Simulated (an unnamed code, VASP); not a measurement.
# Two plane-wave programs on Zn

Contents of INCAR:

```
SYSTEM = Zn
ALGO     = Normal         ! electronic algorithm
EDIFF    = 1E-7           ! SCF threshold, eV
ENCUT    = 520            ! plane-wave cutoff, eV
GGA      = CA             ! functional
ISIF     = 2              ! what is computed and relaxed
ISMEAR   = -1             ! smearing method
LASPH    = .True.         ! aspherical terms in the spheres
LCHARG   = .False.        ! write CHGCAR
LREAL    = .False.        ! projectors in reciprocal space
LWAVE    = .False.        ! write WAVECAR
NBANDS   = 25             ! bands
NELM     = 60             ! most SCF steps
PREC     = Accurate       ! precision mode
SIGMA    = 0.1            ! smearing width, eV
```

The input KPOINTS:

```
k-points
0
Gamma
  10 10 14
  0 0 0
```

The input POSCAR:

```
Zn
1.0
    4.3999591482      0.0000000000      0.0000000000
   -2.1999795741      3.8104763980      0.0000000000
    0.0000000000      0.0000000000      2.6800813330
Zn
3
Direct
    1.0000000000      1.0000000000      0.0000000000
    0.3333333333      0.6666666667      0.5000000000
    0.6666666667      0.3333333333      0.5000000000
```

Input for the unnamed code:

```yaml
crystal:
  lattice:
    - [4.3999591482, 0.0, 0.0]
    - [-2.1999795741, 3.810476398, 0.0]
    - [0.0, 0.0, 2.680081333]
  atoms:
    - { symbol: Zn, position: [1.0, 1.0, 0.0] }
    - { symbol: Zn, position: [0.3333333333, 0.6666666667, 0.5] }
    - { symbol: Zn, position: [0.6666666667, 0.3333333333, 0.5] }
hamiltonian:
  xc: lda
  pseudopotentials:
    kind: paw
    paw:
      Zn: "pseudopotentials/Zn.paw"
basis:
  ecutwfc: 420
  fft_grid_basis: typed
kpoints:
  mp_grid: { grid: [10, 10, 14], shift: [0, 0, 0] }
magnetization:
  spin_polarized: false
scf:
  occupations: { method: fermi_dirac, width: 0.1 }
  lower_state_search: "off"
output:
  stress: true
```

Alike in both runs: task single point; functional LDA; k mesh 10 × 10 × 14; occupations fermi-dirac, width 0.1 eV; no spin polarisation.

|  | VASP | unnamed code |
| --- | --- | --- |
| version | VASP 6.6.1 | unnamed code |
| potentials or method | VASP PAW LDA potentials, release 64 (Zn), cutoff 520 eV | plane waves (420 eV) with PAW, scalar-relativistic |
| valence electrons in the cell | 36 | 36 |

The unnamed code gave:

```
pressure (GPa)                                                : -5.9
traceless stress, the component that is largest in VASP (GPa) : 0.73
```

Task: Estimate VASP's values.

Result: Pressure (GPa): -5.5; traceless stress, the component that is largest in VASP (GPa): 0.72.

LDA's correlation is that of Perdew and Zunger in VASP and of Perdew and Wang (1992) in the unnamed code.
